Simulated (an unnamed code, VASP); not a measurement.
## Mn: VASP beside the unnamed code

```
Mn
1.0
    -1.37816    1.37816    1.37816
     1.37816   -1.37816    1.37816
     1.37816    1.37816   -1.37816
Mn
1
Direct
  0.00000 0.00000 0.00000
```

Alike in both runs: functional PBEsol; k mesh 28 × 28 × 28; occupations gaussian, width 0.1 eV; collinear spin.

The unnamed code relaxed the structure, and its values are those at the end. VASP's run is a single point on that final structure, the one shown.

```csv
,VASP,unnamed code
version,VASP 6.6.1,unnamed code
potentials or method,"VASP PAW PBE potentials, release 64 (Mn_pv)","scalar-relativistic, plane waves, PAW"
plane-wave cutoff (eV),520,420
valence electrons in the cell,13,15
```

The unnamed code gave:

- gap on the k mesh at the Fermi level (eV): none
- pressure (GPa): 0.0
- net moment per atom (μB): 0.65
- size of the moment on the site where the two differ most (μB): 0.64

**Question.** Which values does VASP return?

**Answer.** gap on the k mesh at the Fermi level (eV): none; pressure (GPa): 0.1; net moment per atom (μB): 0.67; size of the moment on the site where the two differ most (μB): 0.66.

VASP's potentials were made for PBE, not for PBEsol. Site moments also hang on the region over which each program counts them. A gap of «none» marks a metal or a gap that the smearing closes. The functional is the same, so the differences come from potentials, cutoffs and numerics. VASP's potentials hold 13 valence electrons a cell and the unnamed code's 15, so a difference there can come from the potentials and not from the codes.
